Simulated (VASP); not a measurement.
Write the native input for VASP 6.6.1 that does the following.

```yaml
Task: single point
Functional: PBE
Potentials_or_basis: VASP PAW PBE potentials, release 64 (S, Cl, Na_pv)
Cutoff: 500 eV
k_mesh: 4 × 4 × 4
Occupations: gaussian, width 0.05 eV
Spin: no spin polarisation
Dipole_correction: no
Further_INCAR_settings: ALGO = Normal; EDIFF = 1e-06; NBANDS = 25
```

The structure of Na3SCl lies in POSCAR:

```
Na3SCl
1.0
    5.1995796566      0.0000000000      0.0000000000
    0.0000000000      5.1995796566      0.0000000000
    0.0000000000      0.0000000000      5.1995796566
S Cl Na
1 1 3
Direct
    0.0000000000      0.0000000000      0.0000000000
    0.5000000000      0.5000000000      0.5000000000
    0.5000000000      0.5000000000      0.0000000000
    0.5000000000      0.0000000000      0.5000000000
    0.0000000000      0.5000000000      0.5000000000
```

The input as run:

INCAR

```
SYSTEM = Na3SCl
PREC = Accurate
ENCUT = 500
EDIFF = 1E-6
ISMEAR = 0
SIGMA = 0.05
LREAL = .FALSE.
LASPH = .TRUE.
NELM = 120
ALGO = Normal
ISIF = 2
LWAVE = .FALSE.
LCHARG = .FALSE.
GGA = PE
NBANDS = 25
GGA_COMPAT = .FALSE.
```

KPOINTS

```
regular mesh
0
G
  4 4 4
  0 0 0
```

Potentials or basis: VASP PAW PBE potentials, release 64 (S, Cl, Na_pv).

Launch:

```bash
$ cat potpaw_PBE.64/S/POTCAR potpaw_PBE.64/Cl/POTCAR potpaw_PBE.64/Na_pv/POTCAR > POTCAR
$ mpirun -np 1 vasp_std > vasp.out
```

It gave:

```
Pressure               : -1.8 GPa
Band gap on the k mesh : 1.08 eV (least direct gap 1.16 eV)
```

Run time: 18 s on 1 thread of Intel Xeon 8481C, on a shared host, peak memory 0.24 GiB.
